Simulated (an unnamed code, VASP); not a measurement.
KBr: VASP beside the unnamed code

```xyz
4
Lattice="5.6186 0.0000 0.0000 -2.8093 4.8658 0.0000 0.0000 0.0000 6.5538" Properties=species:S:1:pos:R:3 pbc="T T T"
K     0.0000    3.2439   -0.4096
K     2.8093    1.6219    2.8673
Br    0.0000    3.2439    2.8673
Br    2.8093    1.6219    6.1442
```

Alike in both runs: task single point; functional HSE06; k mesh 3 × 3 × 2; no spin polarisation.

```csv
,VASP,unnamed code
version,VASP 6.6.1,unnamed code
potentials or method,"VASP PAW PBE potentials, release 64 (K_sv, Br)","plane waves, PAW"
plane-wave cutoff (eV),520,420
occupations,"gaussian, width 0.01 eV",fixed
valence electrons in the cell,32,32
```

```csv
,VASP,unnamed code,unnamed code less VASP
gap on the k mesh at the Fermi level (eV),5.30,5.30,0.000
pressure (GPa),0.3,0.2,-0.02
"traceless stress, the component that is largest in VASP (GPa)",0.10,0.11,+0.004
```

The unnamed code's warnings: stress exchange threshold loose, stress scf threshold loose, xc potential rough in thin density.

The k mesh is coarse, so the values compare programs but aren't converged.

How long it took:

- unnamed code: 18 s of wall time on 4 threads of an Arm Neoverse N1, started by `dft run input.yaml --threads 4 --pin off --max-ram 3686MiB --backend cpu --events-out ev --progress --plain --runs-dir out`.

Each run was timed once on a shared host, so it is rough. A time includes anything else that the run computed. The unnamed code was a development build. These times show the scale of the cost.
